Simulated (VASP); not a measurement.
Write the native input for VASP 6.6.1 that does the following.

```yaml
Task: single point
Functional: r2SCAN
Potentials_or_basis: VASP PAW PBE potentials, release 64 (B, As)
Cutoff: 520 eV
k_mesh: 10 × 10 × 10
Occupations: gaussian, width 0.05 eV
Spin: no spin polarisation
Dipole_correction: no
Further_INCAR_settings: ALGO = Normal; EDIFF = 1e-06; NBANDS = 11
```

The system is BAs.

```
CELL_PARAMETERS angstrom
0.00000 2.39192 2.29624
2.39192 0.00000 2.29624
2.39192 2.39192 0.00000
ATOMIC_POSITIONS crystal
B 0.00000 0.00000 0.00000
As 0.75000 0.75000 0.75000
```

This cell differs from its parent crystal: strain +0.000 along x and y, -0.040 along z.

The input as run:

POSCAR

```
BAs
1.0
    0.0000000000      2.3919171962      2.2962405084
    2.3919171962      0.0000000000      2.2962405084
    2.3919171962      2.3919171962      0.0000000000
B As
1 1
Direct
    0.0000000000      0.0000000000      0.0000000000
    0.7500000000      0.7500000000      0.7500000000
```

INCAR.step1

```
  PREC = Accurate
  ENCUT = 520
  ISMEAR = 0
  SIGMA = 0.05
  LREAL = False
  LASPH = True
  NELM = 100
  NBANDS = 11
  GGA = PE
  ALGO = Normal
  EDIFF = 1E-4
  LWAVE = True
  LCHARG = False
```

INCAR.step2

```
  PREC = Accurate
  ENCUT = 520
  EDIFF = 1E-6
  ISMEAR = 0
  SIGMA = 0.05
  LREAL = False
  LASPH = True
  NELM = 100
  ALGO = Normal
  ISIF = 2
  LWAVE = False
  LCHARG = False
  METAGGA = R2SCAN
  LMIXTAU = True
  NBANDS = 11
  ISTART = 1
```

KPOINTS

```
regular mesh
0
Gamma
  10 10 10
```

Potentials or basis: VASP PAW PBE potentials, release 64 (B, As).

Command:

```bash
$ cat potpaw_PBE.64/B/POTCAR potpaw_PBE.64/As/POTCAR > POTCAR
$ cp INCAR.step1 INCAR
$ mpirun -np 1 vasp_std > vasp.out
$ cp INCAR.step2 INCAR
$ mpirun -np 1 vasp_std > vasp.out
```

Results of the run:

The pressure is 6.6 GPa and the band gap on the k mesh is 0.68 eV (least direct gap 3.03 eV).

Caveat: the cell differs from its parent crystal (strain +0.000 along x and y, -0.040 along z); the stress differs along the axes, from 4 to 12 GPa; semilocal functionals underestimate gaps, and a narrow one can read as zero; the PAW data sets were made with another functional, which shifts forces and pressure a little.

It took 120 s on 1 thread of AMD EPYC 7R13 Processor (Zen 3) (shared host), peak memory 0.15 GiB.
